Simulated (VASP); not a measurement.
Input of a VASP 6.6.1 run:

INCAR

```
SYSTEM = TiO
PREC = Accurate
ENCUT = 520
EDIFF = 1E-6
ISMEAR = 0
SIGMA = 0.1
LREAL = .False.
LASPH = .True.
NELM = 100
ALGO = Normal
ISIF = 2
LWAVE = .False.
LCHARG = .False.
GGA = PS
NBANDS = 16
```

KPOINTS

```
Automatic mesh
0
Gamma
  4 4 2
  0 0 0
```

POSCAR

```
TiO
1.0
    3.0543329017     -0.0506268666      0.0118645954
   -1.5710106034      2.6498467261     -0.0139353822
    0.0126737107     -0.0098713744      3.2778685779
Ti O
1 1
Direct
    0.6620042567      0.2992635663     -0.0324780062
   -0.0537248611     -0.0316539179      0.4519320131
```

Potentials or basis: VASP PAW PBE potentials, release 64 (Ti_sv, O).

Launch:

```sh
$ cat potpaw_PBE.64/Ti_sv/POTCAR potpaw_PBE.64/O/POTCAR > POTCAR
$ mpirun -np 1 vasp_std > vasp.out
```

Q: Estimate the largest force.

A: 0.386 eV/Å.

Q: What does it give for the pressure?

A: -39.9 GPa.

Forces on the atoms (eV/Å):
```
Ti  -0.359  0.014  0.140
O    0.359 -0.014 -0.140
```

Caveat: the k points lie up to 0.96 Å⁻¹ apart; the PAW data sets were made with another functional, which shifts forces and pressure a little.

Cost: the PBEsol single point behind this (2 atoms in its input) took 4.1 s of wall time on one MPI rank of Intel Xeon 6975P-C (Granite Rapids). The host was shared, so the time is rough.
